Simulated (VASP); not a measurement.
# Zn in VASP: single point with PBE

Aim: the single point of Zn with PBE.

All numbers are computed with VASP 6.6.1; they aren't measurements. Logs are shortened: lines on timing, memory, paths and dates and some standing lists are left out, and cuts for length are marked.

### 1 The cell of the first run

The cell holds a slab with vacuum, 1 atom: a = 2.810 Å, b = 2.810 Å, c = 16.000 Å, α = 90.00°, β = 90.00°, γ = 120.00°.

### 2 Single point, PBE (plane stretched by 1.1)

Input file INCAR:

```
PREC = Accurate ; ENCUT = 400
EDIFF = 1E-6 ; ISMEAR = -1
SIGMA = 0.03 ; LREAL = False
LASPH = True ; NELM = 120
ALGO = Normal ; ISIF = 2
LWAVE = False ; LCHARG = True
LDIPOL = True ; IDIPOL = 3
DIPOL = 0.5 0.5 0.500 ; GGA = PE
LELF = True ; LVHAR = True
LVACPOTAV = True ; NBANDS = 12
GGA_COMPAT = False ; NELMDL = -8
```

Input file KPOINTS:

```
Automatic mesh
0
Gamma
  12 12 1
```

Input file POSCAR:

```
Zn
1.0
    2.8103159352      0.0000000000      0.0000000000
   -1.4051579676      2.4338049925      0.0000000000
    0.0000000000      0.0000000000     16.0000000000
Zn
1
Direct
    0.0000000000      0.0000000000      0.5000000000
```

Potentials or basis: VASP PAW PBE potentials, release 64 (Zn).

On the command line:

```bash
> cat potpaw_PBE.64/Zn/POTCAR > POTCAR
> mpirun -np 1 vasp_std > vasp.out
```

OUTCAR:

```text
PREC = Accurate
   ENCUT = 400
   EDIFF = 1E-6
   ISMEAR = -1
   LREAL = False
   LASPH = True
   NELM = 120
   ISIF = 2
   GGA = PE
   NELMDL = -8

 ion  position               nearest neighbor table
   1  0.000  0.000  0.500-

  LATTYP: Found a hexagonal cell.
 ALAT       =     2.8103159352
 C/A-ratio  =     5.6933100651

  Lattice vectors:

 A1 = (   2.8103159352,   0.0000000000,   0.0000000000)
 A2 = (  -1.4051579676,   2.4338049925,   0.0000000000)
 A3 = (   0.0000000000,   0.0000000000,  16.0000000000)

Analysis of symmetry for initial positions (statically):
=====================================================================
 Subroutine PRICEL returns:
 Original cell was already a primitive cell.

 Routine SETGRP: Setting up the symmetry group for a
 hexagonal supercell.

 Subroutine GETGRP returns: Found 24 space group operations
 (whereof 24 operations were pure point group operations)
 out of a pool of 24 trial point group operations.

The static configuration has the point symmetry D_6h.

Analysis of symmetry for dynamics (positions and initial velocities):
=====================================================================
 Subroutine PRICEL returns:
 Original cell was already a primitive cell.

 Routine SETGRP: Setting up the symmetry group for a
 hexagonal supercell.

 Subroutine GETGRP returns: Found 24 space group operations
 (whereof 24 operations were pure point group operations)
 out of a pool of 24 trial point group operations.

The dynamic configuration has the point symmetry D_6h.

 Subroutine INISYM returns: Found 24 space group operations
 (whereof 24 operations are pure point group operations),
 and found     1 'primitive' translations

----------------------------------------------------------------------------------------

                                     Primitive cell

  volume of cell :     109.4362

  direct lattice vectors                    reciprocal lattice vectors
     2.810315935  0.000000000  0.000000000     0.355831879  0.205439631  0.000000000
    -1.405157968  2.433804992  0.000000000     0.000000000  0.410879262  0.000000000
     0.000000000  0.000000000 16.000000000     0.000000000  0.000000000  0.062500000

  length of vectors
     2.810315935  2.810315935 16.000000000     0.410879262  0.410879262  0.062500000

  position of ions in fractional coordinates (direct lattice)
     0.000000000  0.000000000  0.500000000

  ion indices of the primitive-cell ions
   primitive index   ion index
                 1           1

----------------------------------------------------------------------------------------

 KPOINTS: Automatic mesh

Automatic generation of k-mesh.
 Grid dimensions read from file:
 generate k-points for:   12   12    1

 Generating k-lattice:

  Cartesian coordinates                     Fractional coordinates (reciprocal lattice)
     0.029652657  0.017119969  0.000000000     0.083333333 -0.000000000  0.000000000
     0.000000000  0.034239939  0.000000000     0.000000000  0.083333333  0.000000000
     0.000000000  0.000000000  0.062500000     0.000000000  0.000000000  1.000000000

  Length of vectors
     0.034239939  0.034239939  0.062500000

  Shift w.r.t. Gamma in fractional coordinates (k-lattice)
     0.000000000  0.000000000  0.000000000

 Subroutine IBZKPT returns following result:
 ===========================================

 Found     19 irreducible k-points:

 Following reciprocal coordinates:
            Coordinates               Weight
  0.000000  0.000000  0.000000      1.000000
  0.083333  0.000000  0.000000      6.000000
  0.166667  0.000000  0.000000      6.000000
  0.250000  0.000000  0.000000      6.000000
  0.333333  0.000000  0.000000      6.000000
  0.416667  0.000000  0.000000      6.000000
[... 11 lines left out ...]
  0.333333  0.250000  0.000000     12.000000
  0.333333  0.333333  0.000000      2.000000
   k-points           NKPTS =     19   k-points in BZ     NKDIM =     19   number of bands    NBANDS=     12
   number of dos      NEDOS =    301   number of ions     NIONS =      1
   total plane-waves  NPLWV =  34992
   dimension x,y,z NGX =    18 NGY =   18 NGZ =  108
   dimension x,y,z NGXF=    36 NGYF=   36 NGZF=  216
   ions per type =               1
   NGX,Y,Z   is equivalent  to a cutoff of  10.65, 10.65, 11.22 a.u.
   NGXF,Y,Z  is equivalent  to a cutoff of  21.30, 21.30, 22.44 a.u.
 SYSTEM =  unknown system
   PREC   = accura    normal or accurate (medium, high low for compatibility)
   ISTART =      0    job   : 0-new  1-cont  2-samecut
   ICHARG =      2    charge: 1-file 2-atom 10-const
   ISPIN  =      1    spin polarized calculation?
   LNONCOLLINEAR =      F non collinear calculations
   LSORBIT =      F    spin-orbit coupling
   LASPH  =      T    aspherical Exc in radial PAW
   ENCUT  =  400.0 eV  29.40 Ry    5.42 a.u.   4.58  4.58 26.09*2*pi/ulx,y,z
   NELM   =    120;   NELMIN=  2; NELMDL= -8     # of ELM steps
   EDIFF  = 0.1E-05   stopping-criterion for ELM
   LREAL  =      F    real-space projection
   EDIFFG = 0.1E-04   stopping-criterion for IOM
   NSW    =      0    number of steps for IOM
   IBRION =     -1    ionic relax: 0-MD 1-quasi-New 2-CG
   NFREE  =      0    steps in history (QN), initial steepest desc. (CG)
   ISIF   =      2    stress and relaxation
   ISYM   =      2    0-nonsym 1-usesym 2-fastsym
   POTIM  = 0.5000    time-step for ionic-motion
   TEBEG  =    0.0;   TEEND  =   0.0 temperature during run
   PSTRESS=    0.0 pullay stress
   NELECT =      12.0000    total number of electrons
   NUPDOWN=      -1.0000    fix difference up-down
   EMIN   =  10.00;   EMAX   =-10.00  energy-range for DOS
   EFERMI =   0.00;   METHOD = LEGACY
   ISMEAR =    -1;   SIGMA  =   0.03  broadening in eV -4-tet -1-fermi 0-gaus
   EFERMI_NEDOS =   21; number of points for ismear=-14 and -15
   IALGO  =     38    algorithm
   IMIX   =      4    mixing-type and parameters
     AMIX     =   0.40;   BMIX     =  1.00
     AMIX_MAG =   1.60;   BMIX_MAG =  1.00
  volume/ion in A,a.u.               =     109.44       738.51
  Fermi-wavevector in a.u.,A,eV,Ry     =   0.783577  1.480746  8.353878  0.613993
  Thomas-Fermi vector in A             =   1.887534
   LORBIT       =      0    0 simple, 1 ext, 2 COOP (PROOUT), +10 PAW based schemes
   GGA     = PE    functional components
   LHFCALC =     F    Hartree Fock is set to
   AEXX    =    0.0000 exact exchange contribution
   IVDW    =     0    specifies the selected vdW correction
   LEPSILON=     F    determine dielectric tensor
   LRPA    =     F    only Hartree local field effects (RPA)
 non-spin polarized calculation
  energy-cutoff  :      400.00
  volume of cell :      109.44
 maximum number of plane-waves:      2018
   NGX =  9   NGY =  9   NGZ = 53

 dipolmoment           0.000000      0.000000     -0.000000 electrons x Angstroem

 number of electron      12.0000013 magnetization

 dipolmoment           0.000000      0.000000      0.000000 electrons x Angstroem

 Free energy of the ion-electron system (eV)
  ---------------------------------------------------
  ext. energy  EPLUGINS =         0.00000000
  ---------------------------------------------------
  free energy    TOTEN  =        -0.59403358 eV

  energy without entropy =       -0.58916429  energy(sigma->0) =       -0.59159893

 E-fermi :  -2.7974     XC(G=0):  -2.7889

 val. band max:       -2.8228319910   @ k =   0.0833   0.0833   0.0000
 cond. band min:      -2.6828165524   @ k =   0.4167   0.1667   0.0000
 fundamental gap:      0.1400154387
 Fermi energy:        -2.7974216899

 k-point     1 :       0.0000    0.0000    0.0000
  band No.  band energies     occupation
      1     -10.8144      2.00000
      2     -10.0873      2.00000
      3     -10.0873      2.00000
      4      -9.7918      2.00000
      5      -9.7918      2.00000
      6      -9.2597      2.00000
      7      -3.4263      2.00000
      8       0.2548      0.00000
      9       1.1239      0.00000
     10       1.4525      0.00000
     11       3.6534      0.00000
     12       3.9943      0.00000

 k-point     2 :       0.0833    0.0000    0.0000
  band No.  band energies     occupation
      1     -10.7135      2.00000
      2     -10.1043      2.00000
      3     -10.0522      2.00000
      4      -9.8291      2.00000
      5      -9.7975      2.00000
      6      -9.1611      2.00000
      7      -3.2227      2.00000
      8       0.4280      0.00000
      9       1.3024      0.00000
     10       1.6264      0.00000
     11       3.8324      0.00000
     12       4.1651      0.00000

 k-point     3 :       0.1667    0.0000    0.0000
  band No.  band energies     occupation
      1     -10.5020      2.00000
      2     -10.1294      2.00000
      3      -9.9550      2.00000
      4      -9.9253      2.00000
      5      -9.8133      2.00000
      6      -8.7976      2.00000
      7      -2.6263      0.00664
      8       0.9479      0.00000
      9       1.8371      0.00000
     10       2.1480      0.00000
     11       4.3678      0.00000
     12       4.6756      0.00000

 k-point     4 :       0.2500    0.0000    0.0000
  band No.  band energies     occupation
      1     -10.4184      2.00000
      2     -10.0644      2.00000
      3     -10.0447      2.00000
      4      -9.8347      2.00000
      5      -9.8185      2.00000
      6      -8.0233      2.00000
      7      -1.6699      0.00000
      8       1.8132      0.00000
      9       2.7245      0.00000
     10       3.0141      0.00000
     11       5.1349      0.00000
     12       5.2533      0.00000

 k-point     5 :       0.3333    0.0000    0.0000
  band No.  band energies     occupation
      1     -10.4716      2.00000
      2     -10.1532      2.00000
      3      -9.9506      2.00000
      4      -9.8561      2.00000
      5      -9.6776      2.00000
      6      -6.7841      2.00000
      7      -0.3922      0.00000
      8       2.1171      0.00000
      9       3.0780      0.00000
     10       3.9554      0.00000
     11       4.2607      0.00000
     12       6.4517      0.00000
[... 153 lines left out ...]
      1     -10.3784      2.00000
      2     -10.2081      2.00000
      3      -9.9523      2.00000
      4      -9.8625      2.00000
      5      -9.7119      2.00000
      6      -2.6828      0.04291
      7      -2.2412      0.00000
      8       2.8145      0.00000
      9       4.0588      0.00000
     10       4.8971      0.00000
     11       7.0213      0.00000
     12       7.1370      0.00000

 k-point    17 :       0.2500    0.2500    0.0000
  band No.  band energies     occupation
      1     -10.2175      2.00000
      2     -10.1646      2.00000
      3     -10.0292      2.00000
      4      -9.9693      2.00000
      5      -9.7542      2.00000
      6      -4.6911      2.00000
      7       1.5328      0.00000
      8       1.6496      0.00000
      9       2.2438      0.00000
     10       4.9820      0.00000
     11       5.8475      0.00000
     12       6.1855      0.00000

 k-point    18 :       0.3333    0.2500    0.0000
  band No.  band energies     occupation
      1     -10.2012      2.00000
      2     -10.1600      2.00000
      3     -10.0177      2.00000
      4      -9.9309      2.00000
      5      -9.8257      2.00000
      6      -2.8256      1.43800
      7      -0.6209      0.00000
      8       1.5973      0.00000
      9       3.0299      0.00000
     10       5.9224      0.00000
     11       6.7288      0.00000
     12       7.6817      0.00000

 k-point    19 :       0.3333    0.3333    0.0000
  band No.  band energies     occupation
      1     -10.0970      2.00000
      2     -10.0970      2.00000
      3     -10.0296      2.00000
      4     -10.0296      2.00000
      5      -9.8892      2.00000
      6      -0.9522      0.00000
      7      -0.7054      0.00000
      8      -0.7054      0.00000
      9       3.8671      0.00000
     10       6.3698      0.00000
     11       6.3698      0.00000
     12       8.6214      0.00000

------------------------ aborting loop because EDIFF is reached ----------------------------------------

  FORCE on cell =-STRESS in cart. coord.  units (eV):
  Direction    XX          YY          ZZ          XY          YZ          ZX
  --------------------------------------------------------------------------------------
  -------------------------------------------------------------------------------------
  Total       -1.5668758     -1.5668758     -0.0598836      0.0000000      0.0000000      0.0000000
  in kB      -22.9395162    -22.9395162     -0.8767130      0.0000000      0.0000000      0.0000000
  external PRESSURE =     -15.5852485 kB  Pullay stress =       0.0000000 kB

 VOLUME and BASIS-vectors are now :
 -----------------------------------------------------------------------------
  energy-cutoff  :      400.00
  volume of cell :      109.44
      direct lattice vectors                 reciprocal lattice vectors
     2.810315935  0.000000000  0.000000000     0.355831879  0.205439631  0.000000000
    -1.405157968  2.433804992  0.000000000     0.000000000  0.410879262  0.000000000
     0.000000000  0.000000000 16.000000000     0.000000000  0.000000000  0.062500000

 POSITION                                       TOTAL-FORCE (eV/Angst)
 -----------------------------------------------------------------------------------
      0.00000      0.00000      8.00000         0.000000      0.000000      0.000000
 -----------------------------------------------------------------------------------
    total drift:                                0.000000      0.000000      0.000000

  FREE ENERGIE OF THE ION-ELECTRON SYSTEM (eV)
  ---------------------------------------------------
  free  energy   TOTEN  =        -0.5940335783 eV

  energy  without entropy=       -0.5891642891  energy(sigma->0) =       -0.59159893

 vacuum level on the upper side and lower side of the slab         1.032         1.032
```

Wall time 12 s (1 thread of Intel Xeon 8481C, shared host); peak memory 0.18 GiB.

Results:

| Quantity | Value |
| --- | --- |
| Free energy | -0.5940 eV |
| Band gap on the k mesh | zero (bands 6 and 7 overlap by 2.47 eV) |

Caveat: the cell differs from its parent crystal (plane stretched by 1.1).

The gap in the log of VASP goes by the Fermi energy; the results here count the filled bands.